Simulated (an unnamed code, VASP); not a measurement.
# One calculation of YN, two programs

Contents of POSCAR:

```
YN
1.0
    0.0000000000      2.4480479768      2.4480479768
    2.4480479768      0.0000000000      2.4480479768
    2.4480479768      2.4480479768      0.0000000000
Y N
1 1
Direct
    0.0000000000      0.0000000000      0.0000000000
    0.5000000000      0.5000000000      0.5000000000
```

The input INCAR.step1:

```
ALGO = Normal ; EDIFF = 1E-5
ENCUT = 660 ; GGA = PE
GGA_COMPAT = False ; ISMEAR = 0
LASPH = True ; LCHARG = False
LREAL = False ; LWAVE = True
NBANDS = 15 ; NELM = 120
PREC = Accurate ; SIGMA = 0.01
```

INCAR.step2

```
ALGO = Normal ; EDIFF = 1E-6
ENCUT = 660 ; GGA_COMPAT = False
ISIF = 2 ; ISMEAR = 0
ISTART = 1 ; LASPH = True
LCHARG = False ; LMIXTAU = True
LREAL = False ; LWAVE = False
METAGGA = R2SCAN ; NBANDS = 15
NELM = 120 ; PREC = Accurate
SIGMA = 0.01
```

The input KPOINTS:

```
k-points
0
Gamma
  8 8 8
```

Input for the unnamed code:

```yaml
crystal:
  lattice:
    - [0.0, 2.4480479768, 2.4480479768]
    - [2.4480479768, 0.0, 2.4480479768]
    - [2.4480479768, 2.4480479768, 0.0]
  atoms:
    - { symbol: "Y", position: [0.0, 0.0, 0.0] }
    - { symbol: "N", position: [0.5, 0.5, 0.5] }
kpoints:
  mp_grid: { grid: [8, 8, 8] }
hamiltonian:
  xc: r2scan
scf:
  occupations: { method: fixed }
output:
  optics:
    e_range: [0, 12]
    de: 0.05
    sigma: 0.1
    bands: { spectra_wanted_up_to: 12 }
```

Alike in both runs: task single point; functional r2SCAN; k mesh 8 × 8 × 8; no spin polarisation.

|  | VASP | unnamed code |
| --- | --- | --- |
| version | VASP 6.6.1 | unnamed code |
| potentials or method | VASP PAW PBE potentials, release 64 (Y_sv, N) | plane waves, PAW |
| plane-wave cutoff (eV) | 660 | 500 |
| occupations | gaussian, width 0.01 eV | fixed |
| valence electrons in the cell | 16 | 16 |

The unnamed code gave:

| Property | Result |
| --- | --- |
| gap on the k mesh at the Fermi level (eV) | 0.58 |

Question: Which values does VASP return?

Answer: gap on the k mesh at the Fermi level (eV): 0.60.

VASP's potentials were made for PBE, not for r2SCAN.

Run times:

|  | unnamed code | VASP |
| --- | --- | --- |
| wall time | 3.8 s | not given |
| run on | 4 threads | 1 core |
| processor | Arm Neoverse V2 | Intel Xeon 8259CL |
| launch command | `dft run input.yaml --threads 4 --pin off --max-ram 3686MiB --backend cpu --events-out ev --progress --plain --runs-dir out` | `mpirun -np 1 vasp_std > vasp.out` |

Each time is that of a single run on a shared host, so it is rough. A run may also have computed things that aren't shown. The unnamed code was a development build.
